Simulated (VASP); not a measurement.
# Sc2NF3 (Amm2) in VASP: single point with PBE

Aim: the single point of Sc2NF3 with PBE.

All numbers are computed with VASP 6.6.1; they aren't measurements. Logs are shortened: lines on timing, memory, paths and dates and some standing lists are left out, and cuts for length are marked.

## Step 1: The cell of the first run

The structure is orthorhombic, space group Amm2 (No. 38). The conventional cell has a = 3.287 Å, b = 7.095 Å, c = 6.952 Å, α = 90.00°, β = 90.00°, γ = 90.00°. Within 2.7 Å of Sc (site symmetry mm2) lie 2 N at 2.02 Å and 4 F at 2.20 to 2.30 Å. Within 2.5 Å of Sc (site symmetry mm2) lie 1 N at 1.91 Å and 5 F at 2.14 to 2.26 Å. Within 2.5 Å of N (site symmetry mm2) lie 3 Sc at 1.91 to 2.02 Å. Within 3.3 Å of F (site symmetry mm2) lie 3 Sc at 2.26 to 2.30 Å and 1 N at 2.78 Å and 10 F at 2.94 to 3.29 Å. F (site symmetry m) has 3 Sc at 2.14 to 2.20 Å and 1 F at 2.70 Å within 2.8 Å.

## Step 2: Single point, PBE

INCAR reads:

```
SYSTEM = Sc2NF3
PREC = Accurate ; ENCUT = 600
EDIFF = 1E-6 ; ISMEAR = 0
SIGMA = 0.15 ; LREAL = .False.
LASPH = .True. ; NELM = 120
ALGO = Normal ; ISIF = 2
LWAVE = .False. ; LCHARG = .False.
GGA = PE ; NBANDS = 33
GGA_COMPAT = .False.
```

KPOINTS reads:

```
regular mesh
0
Gamma
  4 3 3
  0 0 0
```

POSCAR reads:

```
Sc2NF3
1.0
    3.2869741966      0.0000000000      0.0000000000
    0.0000000000      3.5476062345      3.4759382630
    0.0000000000     -3.5476062345      3.4759382630
Sc N F
2 1 3
Direct
    0.5000000000      0.5272283951      0.5272283951
    0.0000000000     -0.0286367467     -0.0286367467
    0.0000000000      0.6959491524      0.6959491524
    0.0000000000      0.2962441577      0.2962441577
    0.5000000000      0.1949878091      0.8142272323
    0.5000000000      0.8142272323      0.1949878091
```

Potentials or basis: VASP PAW PBE potentials, release 64 (Sc_sv, N, F).

Run with:

```sh
$ cat potpaw_PBE.64/Sc_sv/POTCAR potpaw_PBE.64/N/POTCAR potpaw_PBE.64/F/POTCAR > POTCAR
$ mpirun -np 1 vasp_std > vasp.out
```

OUTCAR:

```text
SYSTEM = Sc2NF3
   PREC = Accurate
   ENCUT = 600
   EDIFF = 1E-6
   ISMEAR = 0
   LREAL = .False.
   LASPH = .True.
   NELM = 120
   ISIF = 2
   GGA = PE

 ion  position               nearest neighbor table
   1  0.500  0.527  0.527-   3 2.02   3 2.02   6 2.20   5 2.20   4 2.30   4 2.30
   2  0.000  0.971  0.971-   3 1.91   5 2.14   6 2.14   5 2.14   6 2.14   4 2.26
   3  0.000  0.696  0.696-   2 1.91   1 2.02   1 2.02
   4  0.000  0.296  0.296-   2 2.26   1 2.30   1 2.30
   5  0.500  0.195  0.814-   2 2.14   2 2.14   1 2.20
   6  0.500  0.814  0.195-   2 2.14   2 2.14   1 2.20

  LATTYP: Found a base centered orthorhombic cell.
 ALAT       =     6.9518765260
 B/A-ratio  =     1.0206183097
 C/A-ratio  =     0.4728182649

  Lattice vectors:

 A1 = (   0.0000000000,   3.5476062345,   3.4759382630)
 A2 = (   0.0000000000,  -3.5476062345,   3.4759382630)
 A3 = (   3.2869741966,   0.0000000000,   0.0000000000)

Analysis of symmetry for initial positions (statically):
=====================================================================
 Subroutine PRICEL returns:
 Original cell was already a primitive cell.

 Routine SETGRP: Setting up the symmetry group for a
 base centered orthorhombic supercell.

 Subroutine GETGRP returns: Found  4 space group operations
 (whereof  4 operations were pure point group operations)
 out of a pool of  8 trial point group operations.

The static configuration has the point symmetry C_2v.

Analysis of symmetry for dynamics (positions and initial velocities):
=====================================================================
 Subroutine PRICEL returns:
 Original cell was already a primitive cell.

 Routine SETGRP: Setting up the symmetry group for a
 base centered orthorhombic supercell.

 Subroutine GETGRP returns: Found  4 space group operations
 (whereof  4 operations were pure point group operations)
 out of a pool of  8 trial point group operations.

The dynamic configuration has the point symmetry C_2v.

 Subroutine INISYM returns: Found  4 space group operations
 (whereof  4 operations are pure point group operations),
 and found     1 'primitive' translations

----------------------------------------------------------------------------------------

                                     Primitive cell

  volume of cell :      81.0651

  direct lattice vectors                    reciprocal lattice vectors
     3.286974197  0.000000000  0.000000000     0.304231168  0.000000000  0.000000000
     0.000000000  3.547606234  3.475938263     0.000000000  0.140940106  0.143846053
     0.000000000 -3.547606234  3.475938263     0.000000000 -0.140940106  0.143846053

  length of vectors
     3.286974197  4.966654488  4.966654488     0.304231168  0.201384708  0.201384708

  position of ions in fractional coordinates (direct lattice)
     0.500000000  0.527228395  0.527228395
     0.000000000  0.971363253  0.971363253
     0.000000000  0.695949152  0.695949152
     0.000000000  0.296244158  0.296244158
     0.500000000  0.194987809  0.814227232
     0.500000000  0.814227232  0.194987809

  ion indices of the primitive-cell ions
   primitive index   ion index
                 1           1
                 2           2
                 3           3
                 4           4
                 5           5
                 6           6

----------------------------------------------------------------------------------------

 KPOINTS: regular mesh

Automatic generation of k-mesh.
 Grid dimensions read from file:
 generate k-points for:    4    3    3

 Generating k-lattice:

  Cartesian coordinates                     Fractional coordinates (reciprocal lattice)
     0.076057792  0.000000000  0.000000000     0.250000000  0.000000000  0.000000000
     0.000000000  0.046980035  0.047948684     0.000000000  0.333333333 -0.000000000
     0.000000000 -0.046980035  0.047948684     0.000000000 -0.000000000  0.333333333

  Length of vectors
     0.076057792  0.067128236  0.067128236

  Shift w.r.t. Gamma in fractional coordinates (k-lattice)
     0.000000000  0.000000000  0.000000000

 Subroutine IBZKPT returns following result:
 ===========================================

 Found     12 irreducible k-points:

 Following reciprocal coordinates:
            Coordinates               Weight
  0.000000  0.000000  0.000000      1.000000
  0.250000  0.000000  0.000000      2.000000
  0.500000  0.000000  0.000000      1.000000
  0.000000  0.333333  0.000000      4.000000
  0.250000  0.333333  0.000000      8.000000
  0.500000  0.333333  0.000000      4.000000
  0.000000  0.333333  0.333333      2.000000
  0.250000  0.333333  0.333333      4.000000
  0.500000  0.333333  0.333333      2.000000
  0.000000 -0.333333  0.333333      2.000000
  0.250000 -0.333333  0.333333      4.000000
  0.500000 -0.333333  0.333333      2.000000
   k-points           NKPTS =     12   k-points in BZ     NKDIM =     12   number of bands    NBANDS=     33
   number of dos      NEDOS =    301   number of ions     NIONS =      6
   total plane-waves  NPLWV =  44800
   dimension x,y,z NGX =    28 NGY =   40 NGZ =   40
   dimension x,y,z NGXF=    56 NGYF=   80 NGZF=   80
   ions per type =               2   1   3
   NGX,Y,Z   is equivalent  to a cutoff of  14.16, 13.39, 13.39 a.u.
   NGXF,Y,Z  is equivalent  to a cutoff of  28.32, 26.78, 26.78 a.u.
 SYSTEM =  Sc2NF3
   PREC   = accura    normal or accurate (medium, high low for compatibility)
   ISTART =      0    job   : 0-new  1-cont  2-samecut
   ICHARG =      2    charge: 1-file 2-atom 10-const
   ISPIN  =      1    spin polarized calculation?
   LNONCOLLINEAR =      F non collinear calculations
   LSORBIT =      F    spin-orbit coupling
   LASPH  =      T    aspherical Exc in radial PAW
   ENCUT  =  600.0 eV  44.10 Ry    6.64 a.u.   6.56  9.92  9.92*2*pi/ulx,y,z
   NELM   =    120;   NELMIN=  2; NELMDL= -5     # of ELM steps
   EDIFF  = 0.1E-05   stopping-criterion for ELM
   LREAL  =      F    real-space projection
   EDIFFG = 0.1E-04   stopping-criterion for IOM
   NSW    =      0    number of steps for IOM
   IBRION =     -1    ionic relax: 0-MD 1-quasi-New 2-CG
   NFREE  =      0    steps in history (QN), initial steepest desc. (CG)
   ISIF   =      2    stress and relaxation
   ISYM   =      2    0-nonsym 1-usesym 2-fastsym
   POTIM  = 0.5000    time-step for ionic-motion
   TEBEG  =    0.0;   TEEND  =   0.0 temperature during run
   PSTRESS=    0.0 pullay stress
   NELECT =      48.0000    total number of electrons
   NUPDOWN=      -1.0000    fix difference up-down
   EMIN   =  10.00;   EMAX   =-10.00  energy-range for DOS
   EFERMI =   0.00;   METHOD = LEGACY
   ISMEAR =     0;   SIGMA  =   0.15  broadening in eV -4-tet -1-fermi 0-gaus
   EFERMI_NEDOS =   21; number of points for ismear=-14 and -15
   IALGO  =     38    algorithm
   IMIX   =      4    mixing-type and parameters
     AMIX     =   0.40;   BMIX     =  1.00
     AMIX_MAG =   1.60;   BMIX_MAG =  1.00
  volume/ion in A,a.u.               =      13.51        91.18
  Fermi-wavevector in a.u.,A,eV,Ry     =   1.374709  2.597823 25.712614  1.889824
  Thomas-Fermi vector in A             =   2.500111
   LORBIT       =      0    0 simple, 1 ext, 2 COOP (PROOUT), +10 PAW based schemes
   GGA     = PE    functional components
   LHFCALC =     F    Hartree Fock is set to
   AEXX    =    0.0000 exact exchange contribution
   IVDW    =     0    specifies the selected vdW correction
   LEPSILON=     F    determine dielectric tensor
   LRPA    =     F    only Hartree local field effects (RPA)
 non-spin polarized calculation
 Gauss-broadening in eV      SIGMA  =   0.15
  energy-cutoff  :      600.00
  volume of cell :       81.07
 maximum number of plane-waves:      2742
 NGX is ok and might be reduce to    28

 number of electron      48.0000012 magnetization

 Free energy of the ion-electron system (eV)
  ---------------------------------------------------
  ext. energy  EPLUGINS =         0.00000000
  ---------------------------------------------------
  free energy    TOTEN  =       -44.86407349 eV

  energy without entropy =      -44.86407349  energy(sigma->0) =      -44.86407349

 E-fermi :   2.6445     XC(G=0):  -9.8238

 val. band max:        1.8564583859   @ k =   0.0000   0.0000   0.0000
 cond. band min:       5.0152559294   @ k =   0.0000   0.0000   0.0000
 fundamental gap:      3.1587975435
 Fermi energy:         2.6444787357

 k-point     1 :       0.0000    0.0000    0.0000
  band No.  band energies     occupation
      1     -46.6323      2.00000
      2     -46.0400      2.00000
      3     -25.6822      2.00000
      4     -25.3031      2.00000
      5     -25.2178      2.00000
      6     -24.9023      2.00000
[... 25 lines left out ...]
     32       7.6611      0.00000
     33       7.7232      0.00000

 k-point     2 :       0.2500    0.0000    0.0000
  band No.  band energies     occupation
      1     -46.6192      2.00000
      2     -46.0283      2.00000
      3     -25.6382      2.00000
      4     -25.5372      2.00000
      5     -25.1806      2.00000
      6     -24.9130      2.00000
[... 25 lines left out ...]
     32       7.8412      0.00000
     33       8.5248      0.00000

 k-point     3 :       0.5000    0.0000    0.0000
  band No.  band energies     occupation
      1     -46.6061      2.00000
      2     -46.0166      2.00000
      3     -25.9200      2.00000
      4     -25.3619      2.00000
      5     -25.1505      2.00000
      6     -24.9427      2.00000
[... 25 lines left out ...]
     32       7.7755      0.00000
     33       7.8195      0.00000

 k-point     4 :       0.0000    0.3333    0.0000
  band No.  band energies     occupation
      1     -46.6322      2.00000
      2     -46.0400      2.00000
      3     -25.6558      2.00000
      4     -25.3028      2.00000
      5     -25.2010      2.00000
      6     -24.9514      2.00000
[... 241 lines left out ...]
     32       7.5267      0.00000
     33       8.0711      0.00000

 k-point    11 :       0.2500   -0.3333    0.3333
  band No.  band energies     occupation
      1     -46.6191      2.00000
      2     -46.0283      2.00000
      3     -25.6602      2.00000
      4     -25.5201      2.00000
      5     -25.1845      2.00000
      6     -24.9110      2.00000
[... 25 lines left out ...]
     32       7.9610      0.00000
     33       8.4569      0.00000

 k-point    12 :       0.5000   -0.3333    0.3333
  band No.  band energies     occupation
      1     -46.6061      2.00000
      2     -46.0165      2.00000
      3     -25.9418      2.00000
      4     -25.3635      2.00000
      5     -25.1530      2.00000
      6     -24.9012      2.00000
[... 25 lines left out ...]
     32       7.7400      0.00000
     33       8.3098      0.00000

------------------------ aborting loop because EDIFF is reached ----------------------------------------

  FORCE on cell =-STRESS in cart. coord.  units (eV):
  Direction    XX          YY          ZZ          XY          YZ          ZX
  --------------------------------------------------------------------------------------
  -------------------------------------------------------------------------------------
  Total        0.4671644      0.3265454      0.4240915      0.0000000      0.0000000      0.0000000
  in kB        9.2330784      6.4538734      8.3817834      0.0000000      0.0000000      0.0000000
  external PRESSURE =       8.0229117 kB  Pullay stress =       0.0000000 kB

 VOLUME and BASIS-vectors are now :
 -----------------------------------------------------------------------------
  energy-cutoff  :      600.00
  volume of cell :       81.07
      direct lattice vectors                 reciprocal lattice vectors
     3.286974197  0.000000000  0.000000000     0.304231168  0.000000000  0.000000000
     0.000000000  3.547606234  3.475938263     0.000000000  0.140940106  0.143846053
     0.000000000 -3.547606234  3.475938263     0.000000000 -0.140940106  0.143846053

 POSITION                                       TOTAL-FORCE (eV/Angst)
 -----------------------------------------------------------------------------------
      1.64349      0.00000      3.66523         0.000000      0.000000     -0.054762
      0.00000      0.00000      6.75280         0.000000      0.000000      0.060813
      0.00000      0.00000      4.83815         0.000000      0.000000     -0.033139
      0.00000      0.00000      2.05945         0.000000      0.000000      0.015129
      1.64349     -2.19682      3.50797         0.000000      0.043679      0.005980
      1.64349      2.19682      3.50797         0.000000     -0.043679      0.005980
 -----------------------------------------------------------------------------------
    total drift:                                0.000000      0.000001      0.000080

  FREE ENERGIE OF THE ION-ELECTRON SYSTEM (eV)
  ---------------------------------------------------
  free  energy   TOTEN  =       -44.8640734929 eV

  energy  without entropy=      -44.8640734929  energy(sigma->0) =      -44.86407349
```

Wall time 45 s (1 thread of Intel Xeon 8481C, shared host); peak memory 0.21 GiB.

What came out:

* Free energy: -44.8641 eV
* Pressure: 0.8 GPa
* Largest force: 0.061 eV/Å
* Band gap on the k mesh: 3.16 eV

Forces in eV/Å, atoms in the order of the input:
```
Sc   0.000  0.000 -0.055
Sc   0.000  0.000  0.061
N    0.000  0.000 -0.033
F    0.000  0.000  0.015
F    0.000  0.044  0.006
F    0.000 -0.044  0.006
```

Caveat: the k points lie up to 0.48 Å⁻¹ apart. A k mesh can miss the band edges.
